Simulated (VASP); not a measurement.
Set up this calculation in VASP 6.6.1, as the native input.

- Task: single point
- Functional: PBEsol
- Potentials or basis: VASP PAW PBE potentials, release 64 (Ta_pv, N)
- Cutoff: 520 eV
- k mesh: 18 × 18 × 16
- Occupations: gaussian, width 0.15 eV
- Spin: no spin polarisation
- Dipole correction: no
- Further INCAR settings: ALGO = Normal; EDIFF = 1e-06; NBANDS = 15

The structure of TaN lies in POSCAR:

```
TaN
1.0
    2.9379988584      0.0000000000      0.0000000000
   -1.4689994292      2.5443816477      0.0000000000
    0.0000000000      0.0000000000      2.8830000000
Ta N
1 1
Direct
    0.3445640987      0.6891281975      0.5168461481
    0.0000000000      0.0000000000      0.0000000000
```

This cell differs from its parent crystal: all Ta atoms moved -0.075 Å, as atom 1 towards its neighbour atom 2 (N) at 2.226 Å.

One way to write it, as run:

INCAR

```
SYSTEM = TaN
PREC     = Accurate       ! precision mode
ENCUT    = 520            ! plane-wave cutoff, eV
EDIFF    = 1E-6           ! SCF threshold, eV
ISMEAR   = 0              ! smearing method
SIGMA    = 0.15           ! smearing width, eV
LREAL    = .False.        ! projectors in reciprocal space
LASPH    = .True.         ! aspherical terms in the spheres
NELM     = 60             ! most SCF steps
ALGO     = Normal         ! electronic algorithm
ISIF     = 2              ! what is computed and relaxed
LWAVE    = .False.        ! write WAVECAR
LCHARG   = .False.        ! write CHGCAR
GGA      = PS             ! functional
NBANDS   = 15             ! bands
```

KPOINTS

```
Automatic mesh
0
Gamma
  18 18 16
  0 0 0
```

Potentials or basis: VASP PAW PBE potentials, release 64 (Ta_pv, N).

The run is started by

```console
$ cat potpaw_PBE.64/Ta_pv/POTCAR potpaw_PBE.64/N/POTCAR > POTCAR
$ mpirun -np 1 vasp_std > vasp.out
```

Results of the run:

The pressure is -3.1 GPa, the largest force is 0.997 eV/Å and the band gap on the k mesh is zero (bands 8 and 9 overlap by 0.30 eV).

Caveat: the cell differs from its parent crystal (all Ta atoms moved -0.075 Å, as atom 1 towards its neighbour atom 2 (N) at 2.226 Å); the cell stands under tension; the PAW data sets were made with another functional, which shifts forces and pressure a little; spin-orbit coupling is left out, which moves the levels of the heavy elements.

Run time: 4.7 min on 1 thread of Intel(R) Xeon(R) Platinum 8259CL CPU @ 2.50GHz (Skylake/Cascade Lake), on a shared host, peak memory 0.53 GiB.
